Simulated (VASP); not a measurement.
ScAl3N4:

```
CELL_PARAMETERS angstrom
4.83225 -2.78990 0.00000
-3.22150 0.00000 -5.06150
3.22150 5.57980 0.00000
ATOMIC_POSITIONS crystal
Sc 0.33333 0.00000 0.00000
Sc 0.91667 0.50000 0.12500
Al 0.83333 0.00000 0.25000
Al 0.33333 0.00000 0.50000
Al 0.83333 0.00000 0.75000
Al 0.41667 0.50000 0.37500
Al 0.91667 0.50000 0.62500
Al 0.41667 0.50000 0.87500
N 0.64233 0.61800 0.15450
N 0.14233 0.61800 0.40450
N 0.64233 0.61800 0.65450
N 0.14233 0.61800 0.90450
N 0.72567 0.11800 0.02950
N 0.22567 0.11800 0.27950
N 0.72567 0.11800 0.52950
N 0.22567 0.11800 0.77950
```

- Program: VASP 6.6.1
- Task: relaxation of cell and atoms
- Functional: PBE
- Potentials or basis: VASP PAW PBE potentials, release 64 (Sc_sv, Al, N)
- Cutoff: 600 eV
- k mesh: 4 × 4 × 4
- Occupations: gaussian, width 0.1 eV
- Spin: no spin polarisation

At the start: pressure 5.8 GPa; volume 11.37 Å³/atom.

Question: Where does the relaxation end?

Answer: Over 18 steps the energy falls by 100.4 meV/atom and the volume is 11.46 Å³/atom (+0.8 %); space group P1 (No. 1, to 0.1 Å) before and after.

Step by step:
```tsv
step	energy change (eV)	largest force (eV/Å)	pressure (GPa)	volume (Å³)
1	0.0000	3.8800	5.82	181.96
2	-1.0918	1.1763	-7.17	193.05
3	-1.2744	0.8094	-4.27	189.77
4	-1.4784	0.4697	1.54	182.99
5	-1.4788	0.4636	1.27	183.27
6	-1.5258	0.2992	0.05	184.36
7	-1.5298	0.3214	-0.41	184.78
8	-1.5580	0.2111	-0.30	184.55
9	-1.5659	0.3094	-0.20	184.35
10	-1.5873	0.1439	0.10	183.81
11	-1.5915	0.2189	0.31	183.44
12	-1.5983	0.0997	-0.22	183.84
13	-1.5987	0.1429	-0.38	183.96
14	-1.6034	0.0787	0.05	183.44
15	-1.6037	0.0667	0.20	183.27
16	-1.6051	0.0525	-0.08	183.51
17	-1.6051	0.0527	-0.08	183.51
18	-1.6057	0.0350	-0.01	183.42
```

Final structure:
```yaml
crystal:
  lattice:
    - [4.86044, -2.80472, -0.00526]
    - [-3.24371, -0.01539, -4.99277]
    - [3.27268, 5.66548, -0.00153]
  atoms:
    - { symbol: Sc, position: [0.34595, 0.03044, 0.00066] }
    - { symbol: Sc, position: [0.93730, 0.51924, 0.13271] }
    - { symbol: Al, position: [0.82116, 0.98909, 0.25502] }
    - { symbol: Al, position: [0.33478, 0.00194, 0.50679] }
    - { symbol: Al, position: [0.84022, 0.00322, 0.74153] }
    - { symbol: Al, position: [0.40794, 0.49264, 0.38677] }
    - { symbol: Al, position: [0.91726, 0.49810, 0.62378] }
    - { symbol: Al, position: [0.41972, 0.51320, 0.86560] }
    - { symbol: N, position: [0.60195, 0.59542, 0.15274] }
    - { symbol: N, position: [0.15640, 0.62114, 0.42838] }
    - { symbol: N, position: [0.65036, 0.61695, 0.64963] }
    - { symbol: N, position: [0.14662, 0.61596, 0.88422] }
    - { symbol: N, position: [0.74974, 0.10082, 0.02495] }
    - { symbol: N, position: [0.20362, 0.10013, 0.29585] }
    - { symbol: N, position: [0.71735, 0.11302, 0.52734] }
    - { symbol: N, position: [0.22162, 0.13268, 0.76001] }
```

Caveat: the relaxation stopped at a loose force limit of 0.05 eV/Å, so its end isn't a converged minimum.

Cost: the PBE cell relaxation behind this (16 atoms in its input) took 72 min of wall time on one MPI rank of Intel Xeon 6975P-C (Granite Rapids). Command: `mpirun -np 1 vasp_std > vasp.out`. The host was shared, so the time is rough.
